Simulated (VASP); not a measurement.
Set up this calculation in VASP 6.6.1, as the native input.

```
Task                    : single point
Functional              : PBE
Potentials or basis     : VASP PAW PBE potentials, release 64 (Na_pv)
Cutoff                  : 400 eV
k mesh                  : 8 × 8 × 8
Occupations             : gaussian, width 0.1 eV
Spin                    : collinear spin
Starting moments        : [2.0] μB
Dipole correction       : no
k mesh for the DOS      : 12 × 12 × 12
Occupations for the DOS : tetrahedron
Further INCAR settings  : ALGO = Normal; EDIFF = 1e-06
```

Na:

```
CELL_PARAMETERS angstrom
-2.10403 2.10403 2.10403
2.10403 -2.10403 2.10403
2.10403 2.10403 -2.10403
ATOMIC_POSITIONS crystal
Na 0.94600 0.56600 0.54000
```

One way to write it, as run:

POSCAR

```
Na
1.0
   -2.1040267987      2.1040267987      2.1040267987
    2.1040267987     -2.1040267987      2.1040267987
    2.1040267987      2.1040267987     -2.1040267987
Na
1
Direct
    0.9460000000      0.5660000000      0.5400000000
```

INCAR.step1

```
SYSTEM = Na
PREC = Accurate ; ENCUT = 400
EDIFF = 1E-6 ; ISMEAR = 0
SIGMA = 0.1 ; LREAL = .FALSE.
LASPH = .TRUE. ; NELM = 200
ALGO = Normal ; ISIF = 2
LWAVE = .FALSE. ; LCHARG = .TRUE.
ISPIN = 2 ; MAGMOM = 2
GGA = PE ; NBANDS = 14
GGA_COMPAT = .FALSE. ; NEDOS = 2001
LORBIT = 11
```

KPOINTS.step1

```
Automatic mesh
0
G
  8 8 8
  0 0 0
```

INCAR.step2

```
SYSTEM = Na
PREC = Accurate ; ENCUT = 400
EDIFF = 1E-6 ; ISMEAR = -5
SIGMA = 0.1 ; LREAL = .FALSE.
LASPH = .TRUE. ; NELM = 200
ALGO = Normal ; ISIF = 2
LWAVE = .FALSE. ; LCHARG = .FALSE.
ISPIN = 2 ; MAGMOM = 2
LORBIT = 11 ; GGA = PE
NEDOS = 1001 ; ICHARG = 11
GGA_COMPAT = .FALSE.
```

KPOINTS.step2

```
Automatic mesh
0
G
  12 12 12
  0 0 0
```

Potentials or basis: VASP PAW PBE potentials, release 64 (Na_pv).

Run with:

```sh
$ cat potpaw_PBE.64/Na_pv/POTCAR > POTCAR
$ cp INCAR.step1 INCAR
$ cp KPOINTS.step1 KPOINTS
$ mpirun -np 1 vasp_std > vasp.out
$ cp INCAR.step2 INCAR
$ cp KPOINTS.step2 KPOINTS
$ mpirun -np 1 vasp_std > vasp.out
```

It gave:

| Quantity | Value |
| --- | --- |
| Net moment | 0.00 μB per cell |
| Valence electrons inside the program's atomic spheres | Na 6.06 |

Run time: 18 s on 1 thread of Intel(R) Xeon(R) Processor (Emerald Rapids), with other jobs on the host, peak memory 0.14 GiB.
